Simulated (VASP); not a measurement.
Set up this calculation in VASP 6.6.1, as the native input.

```
Task                   : single point
Functional             : LDA
Potentials or basis    : VASP PAW LDA potentials, release 64 (Sr_sv)
Cutoff                 : 520 eV
k mesh                 : 10 × 10 × 5
Occupations            : fermi-dirac, width 0.08 eV
Spin                   : no spin polarisation
Dipole correction      : no
Further INCAR settings : ALGO = Normal; EDIFF = 1e-06; NBANDS = 17
```

The structure of Sr lies in POSCAR:

```
Sr
1.0
    4.3100002207      0.0000000000      0.0000000000
   -2.1550001104      3.7325696814      0.0000000000
    0.0000000000      0.0000000000      7.1910000000
Sr
2
Direct
    0.3333333333      0.6666666667      0.2500000000
    0.6666666667      0.3333333333      0.7500000000
```

This isn't the form of Sr at room conditions, which is fcc.

This cell differs from its parent crystal: zz strain of +2 %.

One way to write it, as run:

INCAR

```
SYSTEM = Sr
PREC = Accurate ; ENCUT = 520
EDIFF = 1E-6 ; ISMEAR = -1
SIGMA = 0.08 ; LREAL = .FALSE.
LASPH = .TRUE. ; NELM = 100
ALGO = Normal ; ISIF = 2
LWAVE = .FALSE. ; LCHARG = .TRUE.
GGA = CA ; LELF = .TRUE.
LVHAR = .TRUE. ; NBANDS = 17
```

KPOINTS

```
regular mesh
0
G
  10 10 5
  0 0 0
```

Potentials or basis: VASP PAW LDA potentials, release 64 (Sr_sv).

Run with:

```console
$ cat potpaw_LDA.64/Sr_sv/POTCAR > POTCAR
$ mpirun -np 1 vasp_std > vasp.out
```

It gave:

- Pressure: -1.7 GPa
- Band gap on the k mesh: zero (bands 10 and 11 overlap by 0.17 eV)

Caveat: the cell differs from its parent crystal (zz strain of +2 %).

Run time: 56 s on 1 thread of Intel Xeon 8481C, with other jobs on the host, peak memory 0.22 GiB.
